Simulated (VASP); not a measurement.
# BiB in VASP: a series of runs

BiB is run at these levels: HSE06; tasks: single point.

Everything below comes from runs of VASP 6.6.1. Logs are shortened: lines on timing, memory, paths and dates and some standing lists are left out, and cuts for length are marked.

## Step 1: The cell of the first run

Symmetry: F-43m, No. 216, cubic system. The conventional cell has a = 5.435 Å, b = 5.435 Å, c = 5.435 Å, α = 90.00°, β = 90.00°, γ = 90.00°. Within 3.1 Å of B (site symmetry -43m) lie 4 Bi at 2.35 Å. Bi (site symmetry -43m) has 4 B at 2.35 Å within 3.1 Å.

## Step 2: Single point, HSE06 (strain -1.0%)

POSCAR

```
BiB
1.0
    0.0000000000      2.7174257187      2.7174257187
    2.7174257187      0.0000000000      2.7174257187
    2.7174257187      2.7174257187      0.0000000000
B Bi
1 1
Direct
    0.0000000000      0.0000000000      0.0000000000
    0.2500000000      0.2500000000      0.2500000000
```

INCAR.step1

```
  PREC = Accurate
  ENCUT = 520
  EDIFF = 1E-5
  ISMEAR = 0
  SIGMA = 0.01
  LREAL = False
  LASPH = True
  NELM = 100
  ALGO = Normal
  ISIF = 2
  LWAVE = True
  LCHARG = False
  NBANDS = 16
  GGA = PE
```

INCAR.step2

```
  PREC = Accurate
  ENCUT = 520
  EDIFF = 1E-6
  ISMEAR = 0
  SIGMA = 0.01
  LREAL = False
  LASPH = True
  NELM = 100
  ALGO = Normal
  ISIF = 2
  LWAVE = False
  LCHARG = False
  GGA = PE
  LHFCALC = True
  HFSCREEN = 0.2079
  PRECFOCK = Normal
  NBANDS = 16
  ISTART = 1
```

KPOINTS

```
regular mesh
0
Gamma
  6 6 6
```

Potentials or basis: VASP PAW PBE potentials, release 64 (B, Bi_d).

On the command line:

```
$ cat potpaw_PBE.64/B/POTCAR potpaw_PBE.64/Bi_d/POTCAR > POTCAR
$ cp INCAR.step1 INCAR
$ mpirun -np 1 vasp_std > vasp.out
$ cp INCAR.step2 INCAR
$ mpirun -np 1 vasp_std > vasp.out
```

OUTCAR:

```text
PREC = Accurate
   ENCUT = 520
   EDIFF = 1E-6
   ISMEAR = 0
   LREAL = False
   LASPH = True
   NELM = 100
   ISIF = 2
   GGA = PE
   LHFCALC = True
   HFSCREEN = 0.2079
   PRECFOCK = Normal
   ISTART = 1

 ion  position               nearest neighbor table
   1  0.000  0.000  0.000-   2 2.35   2 2.35   2 2.35   2 2.35
   2  0.250  0.250  0.250-   1 2.35   1 2.35   1 2.35   1 2.35

  LATTYP: Found a face centered cubic cell.
 ALAT       =     5.4348514374

  Lattice vectors:

 A1 = (   0.0000000000,   2.7174257187,   2.7174257187)
 A2 = (   2.7174257187,   0.0000000000,   2.7174257187)
 A3 = (   2.7174257187,   2.7174257187,   0.0000000000)

Analysis of symmetry for initial positions (statically):
=====================================================================
 Subroutine PRICEL returns:
 Original cell was already a primitive cell.

 Routine SETGRP: Setting up the symmetry group for a
 face centered cubic supercell.

 Subroutine GETGRP returns: Found 24 space group operations
 (whereof 24 operations were pure point group operations)
 out of a pool of 48 trial point group operations.

The static configuration has the point symmetry T_d .

Analysis of symmetry for dynamics (positions and initial velocities):
=====================================================================
 Subroutine PRICEL returns:
 Original cell was already a primitive cell.

 Routine SETGRP: Setting up the symmetry group for a
 face centered cubic supercell.

 Subroutine GETGRP returns: Found 24 space group operations
 (whereof 24 operations were pure point group operations)
 out of a pool of 48 trial point group operations.

The dynamic configuration has the point symmetry T_d .

 Subroutine INISYM returns: Found 24 space group operations
 (whereof 24 operations are pure point group operations),
 and found     1 'primitive' translations

----------------------------------------------------------------------------------------

                                     Primitive cell

  volume of cell :      40.1331

  direct lattice vectors                    reciprocal lattice vectors
     0.000000000  2.717425719  2.717425719    -0.183997670  0.183997670  0.183997670
     2.717425719  0.000000000  2.717425719     0.183997670 -0.183997670  0.183997670
     2.717425719  2.717425719  0.000000000     0.183997670  0.183997670 -0.183997670

  length of vectors
     3.843020306  3.843020306  3.843020306     0.318693313  0.318693313  0.318693313

  position of ions in fractional coordinates (direct lattice)
     0.000000000  0.000000000  0.000000000
     0.250000000  0.250000000  0.250000000

  ion indices of the primitive-cell ions
   primitive index   ion index
                 1           1
                 2           2

----------------------------------------------------------------------------------------

 KPOINTS: regular mesh

Automatic generation of k-mesh.
 Grid dimensions read from file:
 generate k-points for:    6    6    6

 Generating k-lattice:

  Cartesian coordinates                     Fractional coordinates (reciprocal lattice)
    -0.030666278  0.030666278  0.030666278     0.166666667  0.000000000  0.000000000
     0.030666278 -0.030666278  0.030666278     0.000000000  0.166666667  0.000000000
     0.030666278  0.030666278 -0.030666278     0.000000000  0.000000000  0.166666667

  Length of vectors
     0.053115552  0.053115552  0.053115552

  Shift w.r.t. Gamma in fractional coordinates (k-lattice)
     0.000000000  0.000000000  0.000000000

 Subroutine IBZKPT returns following result:
 ===========================================

 Found     16 irreducible k-points:

 Following reciprocal coordinates:
            Coordinates               Weight
  0.000000  0.000000  0.000000      1.000000
  0.166667  0.000000  0.000000      8.000000
  0.333333  0.000000  0.000000      8.000000
  0.500000  0.000000  0.000000      4.000000
  0.166667  0.166667  0.000000      6.000000
  0.333333  0.166667  0.000000     24.000000
[... 8 lines left out ...]
 -0.333333  0.333333  0.166667     24.000000
 -0.333333  0.500000  0.166667     12.000000
   k-points           NKPTS =     16   k-points in BZ     NKDIM =    216   number of bands    NBANDS=     16
   number of dos      NEDOS =    301   number of ions     NIONS =      2
   total plane-waves  NPLWV =  27000
   dimension x,y,z NGX =    30 NGY =   30 NGZ =   30
   dimension x,y,z NGXF=    60 NGYF=   60 NGZF=   60
   ions per type =               1   1
   NGX,Y,Z   is equivalent  to a cutoff of  12.98, 12.98, 12.98 a.u.
   NGXF,Y,Z  is equivalent  to a cutoff of  25.96, 25.96, 25.96 a.u.
 SYSTEM =  unknown system
   PREC   = accura    normal or accurate (medium, high low for compatibility)
   ISTART =      1    job   : 0-new  1-cont  2-samecut
   ICHARG =      0    charge: 1-file 2-atom 10-const
   ISPIN  =      1    spin polarized calculation?
   LNONCOLLINEAR =      F non collinear calculations
   LSORBIT =      F    spin-orbit coupling
   LASPH  =      T    aspherical Exc in radial PAW
   ENCUT  =  520.0 eV  38.22 Ry    6.18 a.u.   7.15  7.15  7.15*2*pi/ulx,y,z
   NELM   =    100;   NELMIN=  2; NELMDL=  0     # of ELM steps
   EDIFF  = 0.1E-05   stopping-criterion for ELM
   LREAL  =      F    real-space projection
   EDIFFG = 0.1E-04   stopping-criterion for IOM
   NSW    =      0    number of steps for IOM
   IBRION =     -1    ionic relax: 0-MD 1-quasi-New 2-CG
   NFREE  =      0    steps in history (QN), initial steepest desc. (CG)
   ISIF   =      2    stress and relaxation
   ISYM   =      3    0-nonsym 1-usesym 2-fastsym
   POTIM  = 0.5000    time-step for ionic-motion
   TEBEG  =    0.0;   TEEND  =   0.0 temperature during run
   PSTRESS=    0.0 pullay stress
   NELECT =      18.0000    total number of electrons
   NUPDOWN=      -1.0000    fix difference up-down
   EMIN   =  10.00;   EMAX   =-10.00  energy-range for DOS
   EFERMI =   0.00;   METHOD = LEGACY
   ISMEAR =     0;   SIGMA  =   0.01  broadening in eV -4-tet -1-fermi 0-gaus
   EFERMI_NEDOS =   21; number of points for ismear=-14 and -15
   IALGO  =     38    algorithm
   IMIX   =      1    mixing-type and parameters
     AMIX     =   0.40;   BMIX     =  1.00
     AMIX_MAG =   1.60;   BMIX_MAG =  1.00
  volume/ion in A,a.u.               =      20.07       135.42
  Fermi-wavevector in a.u.,A,eV,Ry     =   1.253135  2.368082 21.365885  1.570348
  Thomas-Fermi vector in A             =   2.387003
   LORBIT       =      0    0 simple, 1 ext, 2 COOP (PROOUT), +10 PAW based schemes
   GGA     = PE    functional components
   LHFCALC =     T    Hartree Fock is set to
   PRECFOCK=normal    Normal, Fast or Accurate (Low or Medium for compatibility)
   ENCUT4O =  -1.0   cutoff for four orbital integrals eV
   NKREDX  =     1    reduce k-point grid by
   NKREDY  =     1    reduce k-point grid by
   NKREDZ  =     1    reduce k-point grid by
   AEXX    =    0.2500 exact exchange contribution
   HFSCREEN=    0.2079 screening length (either q_TF or 0.3 A-1)
   HFSCREENC=   0.2079 screening length for correlation (either q_TF or 0.3 A-1)
   ENCUTFOCK=  -1.0 apply spherical cutoff to Coloumb kernel
   IVDW    =     0    specifies the selected vdW correction
   LEPSILON=     F    determine dielectric tensor
   LRPA    =     F    only Hartree local field effects (RPA)
 non-spin polarized calculation
 Gauss-broadening in eV      SIGMA  =   0.01
  energy-cutoff  :      520.00
  volume of cell :       40.13
 maximum number of plane-waves:      1106
 NGX is ok and might be reduce to    30

 number of electron      17.9999994 magnetization

 Free energy of the ion-electron system (eV)
  ---------------------------------------------------
  ext. energy  EPLUGINS =         0.00000000
  ---------------------------------------------------
  free energy    TOTEN  =       -10.41268716 eV

  energy without entropy =      -10.41268716  energy(sigma->0) =      -10.41268716

 E-fermi :   7.3262     XC(G=0):  -8.4326

 val. band max:        7.2243025096   @ k =   0.0000   0.0000   0.0000
 cond. band min:       8.2886714928   @ k =   0.5000   0.0000   0.0000
 fundamental gap:      1.0643689832
 Fermi energy:         7.3262036574

 k-point     1 :       0.0000    0.0000    0.0000
  band No.  band energies     occupation
      1     -17.9121      2.00000
      2     -17.9121      2.00000
      3     -17.9121      2.00000
      4     -17.8061      2.00000
      5     -17.8061      2.00000
      6      -8.5659      2.00000
[... 8 lines left out ...]
     15      18.7488      0.00000
     16      18.7488      0.00000

 k-point     2 :       0.1667    0.0000    0.0000
  band No.  band energies     occupation
      1     -17.9106      2.00000
      2     -17.9003      2.00000
      3     -17.9003      2.00000
      4     -17.8052      2.00000
      5     -17.8052      2.00000
      6      -8.1577      2.00000
[... 8 lines left out ...]
     15      17.5324      0.00000
     16      17.5324      0.00000

 k-point     3 :       0.3333    0.0000    0.0000
  band No.  band energies     occupation
      1     -17.9083      2.00000
      2     -17.8848      2.00000
      3     -17.8848      2.00000
      4     -17.7949      2.00000
      5     -17.7949      2.00000
      6      -7.0395      2.00000
[... 8 lines left out ...]
     15      18.0502      0.00000
     16      18.0502      0.00000

 k-point     4 :       0.5000    0.0000    0.0000
  band No.  band energies     occupation
      1     -17.9076      2.00000
      2     -17.8816      2.00000
      3     -17.8816      2.00000
      4     -17.7850      2.00000
      5     -17.7850      2.00000
      6      -6.1075      2.00000
[... 8 lines left out ...]
     15      19.6430      0.00000
     16      19.6430      0.00000

 k-point     5 :       0.1667    0.1667    0.0000
  band No.  band energies     occupation
      1     -17.9248      2.00000
      2     -17.8873      2.00000
      3     -17.8873      2.00000
      4     -17.8158      2.00000
      5     -17.7973      2.00000
      6      -8.0195      2.00000
[... 8 lines left out ...]
     15      17.0309      0.00000
     16      19.8938      0.00000

 k-point     6 :       0.3333    0.1667    0.0000
  band No.  band energies     occupation
      1     -17.9252      2.00000
      2     -17.8700      2.00000
      3     -17.8670      2.00000
      4     -17.8177      2.00000
      5     -17.7876      2.00000
      6      -7.1185      2.00000
[... 8 lines left out ...]
     15      18.3593      0.00000
     16      19.5709      0.00000
[... 115 lines left out ...]
 k-point    13 :       0.5000    0.5000    0.0000
  band No.  band energies     occupation
      1     -17.9608      2.00000
      2     -17.8507      2.00000
      3     -17.8106      2.00000
      4     -17.8106      2.00000
      5     -17.7708      2.00000
      6      -4.9485      2.00000
[... 8 lines left out ...]
     15      21.3694      0.00000
     16      21.9924      0.00000

 k-point    14 :       0.5000    0.3333    0.1667
  band No.  band energies     occupation
      1     -17.9212      2.00000
      2     -17.8654      2.00000
      3     -17.8409      2.00000
      4     -17.8192      2.00000
      5     -17.7849      2.00000
      6      -6.0989      2.00000
[... 8 lines left out ...]
     15      19.9145      0.00000
     16      20.5579      0.00000

 k-point    15 :      -0.3333    0.3333    0.1667
  band No.  band energies     occupation
      1     -17.9082      2.00000
      2     -17.8707      2.00000
      3     -17.8332      2.00000
      4     -17.8119      2.00000
      5     -17.7898      2.00000
      6      -5.2985      2.00000
[... 8 lines left out ...]
     15      19.5290      0.00000
     16      21.0393      0.00000

 k-point    16 :      -0.3333    0.5000    0.1667
  band No.  band energies     occupation
      1     -17.9290      2.00000
      2     -17.8444      2.00000
      3     -17.8390      2.00000
      4     -17.8086      2.00000
      5     -17.7833      2.00000
      6      -4.9036      2.00000
[... 8 lines left out ...]
     15      20.5986      0.00000
     16      21.7540      0.00000

------------------------ aborting loop because EDIFF is reached ----------------------------------------

  FORCE on cell =-STRESS in cart. coord.  units (eV):
  Direction    XX          YY          ZZ          XY          YZ          ZX
  --------------------------------------------------------------------------------------
  -------------------------------------------------------------------------------------
  Total        0.1770369      0.1770369      0.1770369     -0.0000000     -0.0000000      0.0000000
  in kB        7.0675879      7.0675879      7.0675879     -0.0000000     -0.0000000      0.0000000
  external PRESSURE =       7.0675879 kB  Pullay stress =       0.0000000 kB

 VOLUME and BASIS-vectors are now :
 -----------------------------------------------------------------------------
  energy-cutoff  :      520.00
  volume of cell :       40.13
      direct lattice vectors                 reciprocal lattice vectors
     0.000000000  2.717425719  2.717425719    -0.183997670  0.183997670  0.183997670
     2.717425719  0.000000000  2.717425719     0.183997670 -0.183997670  0.183997670
     2.717425719  2.717425719  0.000000000     0.183997670  0.183997670 -0.183997670

 POSITION                                       TOTAL-FORCE (eV/Angst)
 -----------------------------------------------------------------------------------
      0.00000      0.00000      0.00000         0.000000      0.000000      0.000000
      1.35871      1.35871      1.35871        -0.000000     -0.000000     -0.000000
 -----------------------------------------------------------------------------------
    total drift:                                0.000005      0.000006      0.000003

  FREE ENERGIE OF THE ION-ELECTRON SYSTEM (eV)
  ---------------------------------------------------
  free  energy   TOTEN  =       -10.4126871560 eV

  energy  without entropy=      -10.4126871560  energy(sigma->0) =      -10.41268716
```

Wall time 79 min (1 thread of Intel Xeon 8259CL, shared host); peak memory 0.29 GiB.

What came out:

```yaml
Free_energy: -10.4127 eV
Pressure: 0.7 GPa
Band_gap_on_the_k_mesh: 1.06 eV (least direct gap 1.16 eV)
```

Caveat: the cell differs from its parent crystal (strain -1.0%); the structure was generated, so it needn't be the stable form of BiB; the PAW data sets were made with another functional, which shifts forces and pressure a little; spin-orbit coupling is left out, which moves the levels of the heavy elements.

## Step 3: Single point, HSE06 (shear xy strain +4.0%)

POSCAR

```
BiB
1.0
    0.0548974893      2.7448744634      2.7448744634
    2.7448744634      0.0548974893      2.7448744634
    2.7997719526      2.7997719526     -0.0000000001
B Bi
1 1
Direct
    0.0020686084      0.0020686084     -0.0020686084
    0.2479313916      0.2479313916      0.2520686084
```

INCAR.step1

```
ALGO = Normal ; EDIFF = 1E-5
ENCUT = 520 ; GGA = PE
ISIF = 2 ; ISMEAR = -1
KPAR = 2 ; LASPH = T
LCHARG = F ; LREAL = F
LWAVE = T ; NBANDS = 16
NELM = 80 ; PREC = Accurate
SIGMA = 0.02
```

INCAR.step2

```
ALGO = Normal ; EDIFF = 1E-6
ENCUT = 520 ; GGA = PE
HFSCREEN = 0.2079 ; ISIF = 2
ISMEAR = -1 ; ISTART = 1
KPAR = 2 ; LASPH = T
LCHARG = F ; LHFCALC = T
LREAL = F ; LWAVE = F
NBANDS = 16 ; NELM = 80
PREC = Accurate ; PRECFOCK = Normal
SIGMA = 0.02
```

KPOINTS

```
k-points
0
Gamma
  6 6 6
```

Potentials or basis: VASP PAW PBE potentials, release 64 (B, Bi_d).

On the command line:

```
$ cat potpaw_PBE.64/B/POTCAR potpaw_PBE.64/Bi_d/POTCAR > POTCAR
$ cp INCAR.step1 INCAR
$ mpirun -np 2 vasp_std > vasp.out
$ cp INCAR.step2 INCAR
$ mpirun -np 2 vasp_std > vasp.out
```

Wall time 45 min (2 MPI ranks of Intel Xeon Platinum 8488C (Sapphire Rapids), shared host); peak memory 0.3 GiB.

It converged, with:

```yaml
Free_energy: -10.3921 eV
Pressure: -1.7 GPa
Largest_force: 0.018 eV/Å
Band_gap_on_the_k_mesh: 0.58 eV (least direct gap 0.70 eV)
```

Forces on the atoms (eV/Å):
```
B    0.000  0.000 -0.018
Bi   0.000  0.000  0.018
```

Stress tensor (GPa, compression positive):
```
-1.66 -3.26  0.00
-3.26 -1.66  0.00
 0.00  0.00 -1.84
```

Levels at points of the mesh, in eV from the valence-band top:
| k point | band 5 | band 6 | band 7 | band 8 | band 9 | band 10 | band 11 | band 12 | band 13 | band 14 |
| --- | --- | --- | --- | --- | --- | --- | --- | --- | --- | --- |
| (0.00, 0.00, 0.00) | -25.11 | -15.66 | -0.25 | -0.15 | 0.00 | 0.70 | 3.03 | 3.37 | 3.56 | 6.89 |
| (0.50, 0.00, 0.00) | -25.09 | -13.19 | -8.69 | -2.04 | -1.97 | 0.58 | 4.58 | 4.72 | 6.71 | 9.36 |
| (0.50, 0.50, 0.00) | -25.08 | -12.21 | -8.93 | -4.20 | -3.69 | 0.90 | 1.65 | 9.36 | 9.74 | 9.80 |
| (0.00, 0.00, 0.50) | -25.09 | -13.43 | -8.71 | -1.83 | -1.74 | 1.01 | 4.78 | 4.93 | 6.83 | 9.26 |
| (0.50, 0.00, 0.50) | -25.08 | -12.19 | -8.93 | -3.95 | -3.95 | 1.18 | 1.35 | 9.13 | 9.73 | 9.99 |

Caveat: the cell differs from its parent crystal (shear xy strain +4.0%); the structure was generated, so it needn't be the stable form of BiB; the PAW data sets were made with another functional, which shifts forces and pressure a little; spin-orbit coupling is left out, which moves the levels of the heavy elements.
